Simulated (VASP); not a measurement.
Input of a VASP 6.6.1 run:

File INCAR:

```
SYSTEM = Ti3O7
PREC     = Accurate       ! precision mode
ENCUT    = 520            ! plane-wave cutoff, eV
EDIFF    = 1E-6           ! SCF threshold, eV
ISMEAR   = 0              ! smearing method
SIGMA    = 0.05           ! smearing width, eV
LREAL    = .FALSE.        ! projectors in reciprocal space
LASPH    = .TRUE.         ! aspherical terms in the spheres
NELM     = 150            ! most SCF steps
ALGO     = Normal         ! electronic algorithm
ISIF     = 2              ! what is computed and relaxed
LWAVE    = .FALSE.        ! write WAVECAR
LCHARG   = .FALSE.        ! write CHGCAR
ISPIN    = 2              ! spin polarisation
MAGMOM   = 0 0 0 0 0 0 2 0 0 0 ! initial moments
LORBIT   = 11             ! projections on sites
LMAXMIX  = 4              ! l up to which the mixer works
LDIPOL   = .TRUE.       
IDIPOL   = 3            
DIPOL    = 0.5 0.5 0.475
GGA      = PS             ! functional
NBANDS   = 54             ! bands
KPAR     = 4
```

The input KPOINTS:

```
regular mesh
0
G
  9 6 1
  0 0 0
```

POSCAR

```
Ti3O7
1.0
    2.9389940238      0.0000000000      0.0000000000
    0.0000000000      4.5912476139      0.0000000000
    0.0000000000      0.0000000000     25.3869879129
O Ti
7 3
Direct
    0.5000000000      0.1955612559      0.3348171917
    0.5000000000      0.8044387441      0.4055518651
    0.0000000000      0.3044387441      0.4252424054
    0.0000000000      0.6955330164      0.4955645959
    0.5000000000      0.1947030094      0.5159369696
    0.5000000000      0.7418754309      0.5816819735
    0.5000000000      1.0186465043      0.6078207722
    0.0000000000      0.0000000000      0.3701845285
    0.5000000000      0.4999801885      0.4604311051
    0.0000000000     -0.0064830919      0.5515276001
```

Potentials or basis: VASP PAW PBE potentials, release 64 (O, Ti_sv).

The run is started by

```sh
$ cat potpaw_PBE.64/O/POTCAR potpaw_PBE.64/Ti_sv/POTCAR > POTCAR
$ mpirun -np 4 vasp_std > vasp.out
```

Q: What does it give for the band gap on the k mesh?

A: 2.07 eV (least direct gap 2.15 eV).

Q: Predict the net moment.

A: 0.00 μB per cell.

Q: What does it give for the largest force?

A: 3.849 eV/Å.

Forces in eV/Å, atoms in the order of the input:
```
O    0.000 -2.221  0.967
O    0.000 -1.123 -0.081
O    0.000 -0.487 -0.395
O    0.000  0.018  0.015
O    0.000  0.012 -0.022
O    0.000 -0.355 -0.118
O    0.000  0.295  0.219
Ti   0.000  3.807 -0.563
Ti   0.000  0.006  0.003
Ti   0.000  0.048 -0.026
```

Caveat: the PAW data sets were made with another functional, which shifts forces and pressure a little.

Run time: the PBEsol single point behind this (10 atoms in its input) took 20 min of wall time on 4 MPI ranks of virtual AMD Turin. The host was shared with other jobs.
